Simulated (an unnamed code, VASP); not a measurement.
CsAgIBr: VASP beside the unnamed code

```
Cs I Ag Br
1.0
     4.84255    0.00000    0.00000
     2.42127   -7.84914    0.00000
     0.00000    0.00000   -7.65635
Cs I Ag Br
2 2 2 2
Direct
  0.39647 0.20706 0.25000
  0.60353 0.79294 0.75000
  0.29755 0.40490 0.75000
  0.70245 0.59510 0.25000
  0.88317 0.23366 0.75000
  0.11683 0.76634 0.25000
  0.00000 0.00000 0.50000
  0.00000 0.00000 0.00000
```

Alike in both runs: task single point; functional HSE06; k mesh 2 × 2 × 1; occupations fermi-dirac, width 0.0121 eV; no spin polarisation.

|  | VASP | unnamed code |
| --- | --- | --- |
| version | VASP 6.6.1 | unnamed code |
| potentials or method | VASP PAW PBE potentials, release 64 (Cs_sv, I, Ag, Br) | PAW plane waves |
| plane-wave cutoff (eV) | 400 | 420 |
| valence electrons in the cell | 68 | 104 |

|  | VASP | unnamed code | unnamed code less VASP |
| --- | --- | --- | --- |
| gap on the k mesh at the Fermi level (eV) | 3.43 | 3.44 | +0.008 |
| pressure (GPa) | 3.0 | 3.3 | +0.25 |
| traceless stress, the component that is largest in VASP (GPa) | 0.65 | 0.78 | +0.133 |
| rms of the force components (eV/Å) | 0.152 | 0.152 | -0.0001 |

Atom by atom the forces differ by 0.003 eV/Å (rms over components). VASP's potentials hold 68 valence electrons a cell and the unnamed code's 104, so a difference there can come from the potentials and not from the codes. The unnamed code's warnings: stress exchange threshold loose, stress scf threshold loose.

The k mesh is coarse, so the values compare programs but aren't converged. Neither program's run includes spin-orbit coupling.
